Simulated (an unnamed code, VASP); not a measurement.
## Two plane-wave programs on Y2Si2F

```
Y Si F
1.0
     3.65857    0.00000    0.00000
     0.00000    3.65857    0.00000
     0.00000    0.00000    7.86887
Y Si F
2 2 1
Direct
  0.50000 0.50000 0.22975
  0.50000 0.50000 0.77025
  0.00000 0.50000 0.50000
  0.50000 0.00000 0.50000
  0.00000 0.00000 0.00000
```

Change from the starting cell: species swapped into the CeMg2Si2 type (P4/mmm, No. 123).

Alike in both runs: task single point; functional PBE; k mesh 6 × 6 × 2; occupations gaussian, width 0.1 eV; collinear spin.

|  | VASP | unnamed code |
| --- | --- | --- |
| version | VASP 6.6.1 | unnamed code |
| potentials or method | VASP PAW PBE potentials, release 64 (Y_sv, Si, F) | scalar-relativistic, plane waves, PAW |
| plane-wave cutoff (eV) | 520 | 420 |
| valence electrons in the cell | 37 | 37 |

The unnamed code gave:

- gap on the k mesh at the Fermi level (eV): none
- pressure (GPa): -0.1
- traceless stress, the component that is largest in VASP (GPa): 0.15
- rms of the force components (eV/Å): 0.005
- net moment per atom (μB): 0.00

Estimate VASP's values.

gap on the k mesh at the Fermi level (eV): none; pressure (GPa): -0.2; traceless stress, the component that is largest in VASP (GPa): 0.16; rms of the force components (eV/Å): 0.005; net moment per atom (μB): 0.00.

Atom by atom the forces differ by 0.000 eV/Å (rms over components). A gap of «none» marks a metal or a gap that the smearing closes. The unnamed code's warnings: seeded moment not kept.

The k mesh is coarse, so the values compare programs but aren't converged.

How long it took:

- unnamed code: 5.1 s of wall time on 1 thread of an AMD EPYC 9R45 (Zen 5), started by `dft run input.yaml --threads 1 --pin off --max-ram 2560MiB --backend cpu --events-out ev --progress --plain --runs-dir out`.

Each run was timed once on a shared host, so it is rough. A time includes anything else that the run computed. The unnamed code was a development build. These times show the scale of the cost.
